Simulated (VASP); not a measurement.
Write the native input for VASP 6.6.1 that does the following.

| Quantity | Value |
| --- | --- |
| Task | single point |
| Functional | PBE |
| Dispersion | D3(BJ) |
| Potentials or basis | VASP PAW PBE potentials, release 64 (Mo_sv, S) |
| Cutoff | 520 eV |
| k mesh | 12 × 12 × 4 |
| Occupations | gaussian, width 0.05 eV |
| Spin | no spin polarisation |
| Dipole correction | no |
| Further INCAR settings | ALGO = Normal; EDIFF = 1e-06; NBANDS = 35 |

The structure of MoS2 lies in POSCAR:

```
MoS2
1.0
    3.0864000000      0.0000000000      0.0000000000
   -1.5432000000      2.6729008062      0.0000000000
    0.0000000000      0.0000000000     12.3135000000
Mo S
2 4
Direct
    0.6666666667      0.3333333333      0.2501439769
    0.3333333333      0.6666666667      0.7498560231
    0.3333333333      0.6666666667      0.3795985159
    0.6666666667      0.3333333333      0.8793132861
    0.3333333333      0.6666666667      0.1206867139
    0.6666666667      0.3333333333      0.6204014841
```

These files were run (other wordings do the same):

INCAR

```
SYSTEM = MoS2
PREC = Accurate ; ENCUT = 520
EDIFF = 1E-6 ; ISMEAR = 0
SIGMA = 0.05 ; LREAL = .FALSE.
LASPH = .TRUE. ; NELM = 60
ALGO = Normal ; ISIF = 2
LWAVE = .FALSE. ; LCHARG = .FALSE.
GGA = PE ; IVDW = 12
NBANDS = 35
```

KPOINTS

```
regular mesh
0
G
  12 12 4
  0 0 0
```

Potentials or basis: VASP PAW PBE potentials, release 64 (Mo_sv, S).

Command:

```console
$ cat potpaw_PBE.64/Mo_sv/POTCAR potpaw_PBE.64/S/POTCAR > POTCAR
$ mpirun -np 1 vasp_std > vasp.out
```

It gave:

| Quantity | Value |
| --- | --- |
| Pressure | 3.1 GPa |
| Largest force | 0.106 eV/Å |
| Band gap on the k mesh | 0.93 eV (least direct gap 1.96 eV) |
| Dispersion energy per atom | -0.447 eV |

Caveat: the stress differs along the axes, from -2 to 5 GPa.

Run time: 2.1 min on 1 thread of Intel Xeon 8481C, on a shared host, peak memory 0.36 GiB.
